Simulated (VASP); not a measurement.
Zr2WCSeSO2 (an interface model), 8 atoms in the cell. The cell holds layers of an interface, 8 atoms: a = 3.243 Å, b = 3.243 Å, c = 26.400 Å, α = 90.00°, β = 90.00°, γ = 120.00°. 

```yaml
Program: VASP 6.6.1
Task: single point
Functional: PBEsol
Potentials_or_basis: VASP PAW PBE potentials, release 64 (S, W_sv, Se, O, Zr_sv, C)
Cutoff: 520 eV
k_mesh: 12 × 12 × 1
Occupations: gaussian, width 0.04 eV
Spin: no spin polarisation
Dipole_correction: yes
Further_INCAR_settings: ALGO = Normal; EDIFF = 1e-06; NBANDS = 43; NELMDL = -8
```

Potentials or basis: VASP PAW PBE potentials, release 64 (S, W_sv, Se, O, Zr_sv, C).

The run is started by

```console
$ cat potpaw_PBE.64/S/POTCAR potpaw_PBE.64/W_sv/POTCAR potpaw_PBE.64/Se/POTCAR potpaw_PBE.64/O/POTCAR potpaw_PBE.64/Zr_sv/POTCAR potpaw_PBE.64/C/POTCAR > POTCAR
$ mpirun -np 1 vasp_std > vasp.out
```

Hardware: 1 thread of Intel Xeon 8259CL (shared host).

Question: Estimate the wall time of this run.

Answer: It took 23 min on 1 thread of Intel Xeon 8259CL, with other jobs on the host, peak memory 0.49 GiB. Counts: scf iterations 48, k points 19.
